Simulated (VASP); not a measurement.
Wanted: the native input for a VASP 6.6.1 run.

* Task: single point
* Functional: PBEsol
* Potentials or basis: VASP PAW PBE potentials, release 64 (Na_pv, Li_sv, S)
* Cutoff: 520 eV
* k mesh: 2 × 2 × 2, shifted
* Occupations: methfessel-paxton, width 0.05 eV
* Spin: no spin polarisation
* Dipole correction: no
* Further INCAR settings: LREAL = Auto; ALGO = Normal; EDIFF = 1e-06; NBANDS = 78

The structure of Na3Li5S4 lies in POSCAR:

```
Na3Li5S4
1.0
   11.9546230000      0.0000000000      0.0000000000
    0.0000000000      5.9773110000      0.0000000000
    0.0000000000      0.0000000000      5.9773110000
Na Li S
6 10 8
Direct
    0.3765580000      0.2503060000      0.2478650000
    0.1237010000      0.7463910000      0.2508740000
    0.6250440000      0.7454270000      0.2456110000
    0.1271740000      0.2461690000      0.2403770000
    0.6261030000      0.2518690000      0.2479780000
    0.3773280000      0.7484880000      0.2455890000
    0.8756870000      0.2480740000      0.2496000000
    0.1260820000      0.2538840000      0.7480790000
    0.6248240000      0.2591770000      0.7536780000
    0.3761930000      0.7479430000      0.7535960000
    0.8765830000      0.7519520000      0.7564610000
    0.8771110000      0.7493540000      0.2492740000
    0.3762890000      0.2454290000      0.7508780000
    0.8729890000      0.2421860000      0.7478710000
    0.1237070000      0.7487710000      0.7471830000
    0.6242020000      0.7547900000      0.7504070000
    0.9999190000      0.9952430000      0.9983300000
    0.4983720000      0.0042500000      0.0004330000
    0.2511060000      0.5019230000      0.0044210000
    0.7443090000      0.4966690000      0.0061040000
    0.2526470000      0.9925120000      0.5028440000
    0.7487130000      0.0010170000      0.5067590000
    0.0006300000      0.4997710000      0.5017560000
    0.5023960000      0.5037530000      0.5013750000
```

The input as run:

INCAR

```
ALGO = Normal ; EDIFF = 1E-6
ENCUT = 520 ; GGA = PS
ISIF = 2 ; ISMEAR = 1
LASPH = T ; LCHARG = T
LELF = T ; LREAL = Auto
LVHAR = T ; LWAVE = F
NBANDS = 78 ; NELM = 60
PREC = Accurate ; SIGMA = 0.05
```

KPOINTS

```
Automatic mesh
0
Gamma
  2 2 2
  0.5 0.5 0.5
```

Potentials or basis: VASP PAW PBE potentials, release 64 (Na_pv, Li_sv, S).

Launch:

```console
$ cat potpaw_PBE.64/Na_pv/POTCAR potpaw_PBE.64/Li_sv/POTCAR potpaw_PBE.64/S/POTCAR > POTCAR
$ mpirun -np 1 vasp_std > vasp.out
```

Results of the run:

| Quantity | Value |
| --- | --- |
| Largest force | 1.794 eV/Å |
| Band gap on the k mesh | 4.47 eV |

Caveat: the PAW data sets were made with another functional, which shifts forces and pressure a little; a shifted mesh leaves out Γ, where band edges can lie.

It took 6.9 min on 1 thread of Intel(R) Xeon(R) Platinum 8259CL CPU @ 2.50GHz (Skylake/Cascade Lake) (shared host), peak memory 0.49 GiB.
